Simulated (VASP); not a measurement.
Runs of VASP 6.6.1 on InAs. The structure is that of space group F-43m (No. 216), or close to it. The cells are those of the table. 

```tsv
task	cell	k mesh	smearing	gap on the mesh (eV)	pressure (GPa)	relaxed volume (Å³/atom)
single point	a = 4.423 Å, angles 60.0°, 2 atoms	10 × 10 × 10	gaussian 0.1 eV	none	0.0	-
single point	a = 4.318 Å, angles 60.0°, 2 atoms	6 × 6 × 6	gaussian 0.1 eV	none	(a)	-
relaxation of cell and atoms	relaxed from a = 4.423 Å, angles 60.0°, 2 atoms	10 × 10 × 10	fermi-dirac 0.15 eV	none	0.0	30.63
relaxation of cell and atoms	relaxed from a = 4.318 Å, angles 60.0°, 2 atoms	10 × 10 × 10	gaussian 0.1 eV	none	0.0	30.62
```

Alike in all rows: level RPBE; potentials or basis VASP PAW PBE potentials, release 64 (In_d, As); no spin polarisation; cutoff (eV) 500.

Fill in the values left out.

(a) 3.9.

Caveats: semilocal functionals underestimate gaps, and a narrow one can read as zero; the PAW data sets were made with another functional, which shifts forces and pressure a little; spin-orbit coupling is left out, which moves the levels of the heavy elements; the cell stands under pressure (at least some runs).

A k mesh can miss the band edges, and the runs leave out spin-orbit coupling on As, In.

A gap of «none» marks levels without a gap at the run's occupations.

Wall time of the runs with 2 atoms in the input: RPBE single point (2 runs), 11 to 21 s each; RPBE cell relaxation (2 runs), 70 s to 2.3 min each. They ran on one MPI rank of Intel Xeon (Emerald Rapids). Launch command: `mpirun -np 1 vasp_std > vasp.out`. The times give a sense of scale, and aren't a controlled comparison. The hosts were shared, so the times are rough.
